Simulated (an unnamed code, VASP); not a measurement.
Pd: VASP beside the unnamed code

File INCAR:

```
SYSTEM = Pd
  ALGO = Normal
  EDIFF = 1E-6
  ENCUT = 400
  GGA = RP
  GGA_COMPAT = .False.
  ISIF = 2
  ISMEAR = -1
  ISPIN = 2
  ISYM = 0
  LASPH = .True.
  LCHARG = .False.
  LMAXMIX = 4
  LORBIT = 11
  LREAL = .False.
  LWAVE = .False.
  MAGMOM = 0.01
  NBANDS = 15
  NELM = 200
  PREC = Accurate
  SIGMA = 0.01
```

Contents of KPOINTS:

```
k-points
0
Gamma
  1 1 1
  0 0 0
```

The input POSCAR:

```
Pd
1.0
   14.0000000000      0.0000000000      0.0000000000
    0.0000000000     14.4000000000      0.0000000000
    0.0000000000      0.0000000000     14.8000000000
Pd
1
Direct
    0.5000000000      0.5000000000      0.5000000000
```

Input for the unnamed code:

```yaml
crystal:
  lattice:
    - [14.0, 0.0, 0.0]
    - [0.0, 14.4, 0.0]
    - [0.0, 0.0, 14.8]
  atoms:
    - { symbol: Pd, position: [0.5, 0.5, 0.5], spin: 0.01 }
  symmetry: { detect: false, time_reversal: true }
hamiltonian:
  xc: rpbe
  pseudopotentials:
    kind: paw
    paw:
      Pd: "pseudopotentials/Pd.paw"
basis:
  ecutwfc: 420
  fft_grid_basis: typed
kpoints:
  mp_grid: { grid: [1, 1, 1], shift: [0, 0, 0] }
magnetization:
  spin_polarized: true
scf:
  occupations: { method: fermi_dirac, width: 0.01 }
```

Alike in both runs: task single point; functional RPBE; k mesh 1 × 1 × 1; occupations fermi-dirac, width 0.01 eV; collinear spin.

|  | VASP | unnamed code |
| --- | --- | --- |
| version | VASP 6.6.1 | unnamed code |
| potentials or method | VASP PAW PBE potentials, release 64 (Pd) | plane waves (420 eV) with PAW, scalar-relativistic |
| plane-wave cutoff (eV) | 400 | 420 |
| valence electrons in the cell | 10 | 18 |

|  | VASP | unnamed code | unnamed code less VASP |
| --- | --- | --- | --- |
| gap on the k mesh at the Fermi level (eV) | 0.68 | 0.74 | +0.059 |
| net moment per atom (μB) | 0.00 | 0.00 | 0.000 |

VASP's potentials were made for PBE, not for RPBE. The functional is the same, so the differences come from potentials, cutoffs and numerics. VASP's potentials hold 10 valence electrons a cell and the unnamed code's 18, so a difference there can come from the potentials and not from the codes. The unnamed code's warnings: seeded moment not kept.

How long it took:

|  | VASP | unnamed code |
| --- | --- | --- |
| wall time | not given | 17 s |
| run on | 1 core | 4 threads |
| processor | Intel Xeon 8259CL | Arm Neoverse V1 |
| launch command | `mpirun -np 1 vasp_gam > vasp.out` | `dft run input.yaml --threads 4 --pin off --max-ram 8192MiB --backend cpu --events-out ev --progress --plain --runs-dir out` |

Each run was timed once on a shared host, so it is rough. A run may also have computed things that aren't shown. The unnamed code was a development build.
